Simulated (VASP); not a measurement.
A run of VASP 6.6.1 is set up as follows.

INCAR

```
  PREC = Accurate
  ENCUT = 520
  EDIFF = 1E-6
  ISMEAR = 0
  SIGMA = 0.01
  LREAL = F
  LASPH = T
  NELM = 150
  ALGO = Normal
  ISIF = 2
  LWAVE = F
  LCHARG = T
  ISPIN = 2
  MAGMOM = 3 0 0 0 0 0 0 0 0 0 0 0 0
  LORBIT = 11
  LMAXMIX = 6
  GGA = PE
  LELF = T
  LVHAR = T
  NBANDS = 62
```

The input KPOINTS:

```
regular mesh
0
Gamma
  1 1 1
```

File POSCAR:

```
ErN3O9
1.0
   14.8700000000      0.0000000000      0.0000000000
    0.0000000000     15.7800000000      0.0000000000
    0.0000000000      0.0000000000     11.0900000000
Er O N
1 9 3
Direct
    0.4342474800      0.5000031700      0.4997817900
    0.5708453300      0.4847103900      0.5937926100
    0.5708453300      0.5152953100      0.4057709600
    0.6974949600      0.5000025300      0.4997817900
    0.3800026900      0.6191248400      0.5937926100
    0.3518944200      0.6038327000      0.4057709600
    0.3026240800      0.7148358700      0.4997817900
    0.3518937500      0.3961742700      0.5937926100
    0.3800020200      0.3808815000      0.4057709600
    0.3026227300      0.2851711000      0.4997817900
    0.6181809000      0.5000025300      0.4997817900
    0.3422811000      0.6501083700      0.4997817900
    0.3422804300      0.3498979700      0.4997817900
```

Potentials or basis: VASP PAW PBE potentials, release 64 (Er, O, N).

Command:

```sh
$ cat potpaw_PBE.64/Er/POTCAR potpaw_PBE.64/O/POTCAR potpaw_PBE.64/N/POTCAR > POTCAR
$ mpirun -np 1 vasp_gam > vasp.out
```

Task: Predict the site moments.

Result: Er +2.78; O +0.02, +0.01, +0.03 (each value once); N -0.00 μB.

Task: Estimate the gap between the frontier levels.

Result: 1.10 eV.

Task: What does it give for the net moment?

Result: 3.00 μB per cell.

Task: Predict the largest force.

Result: 2.839 eV/Å.

Forces on the atoms (eV/Å):
```
Er  -0.126  0.000  0.000
O   -0.796 -0.294  1.486
O   -0.796  0.294 -1.486
O    2.839  0.000  0.000
O    0.722 -0.523  1.479
O    0.147 -0.871 -1.427
O   -1.418  2.442 -0.002
O    0.147  0.871  1.427
O    0.722  0.523 -1.479
O   -1.418 -2.442  0.002
N   -1.117  0.000  0.000
N    0.548 -0.945 -0.010
N    0.548  0.945  0.010
```

Caveat: the magnetic or orbital state may not be the lowest; the standard files for N, O and F lose accuracy on very short bonds; spin-orbit coupling is left out, which moves the levels of the heavy elements; semilocal functionals describe open f shells poorly, which spoils levels, moments and volumes. The state reached can hang on the start; a lower one may exist.

Cost: the PBE single point behind this (13 atoms in its input) took 23 min on one MPI rank of Intel Xeon Platinum 8488C (Sapphire Rapids). The host was shared with other jobs.
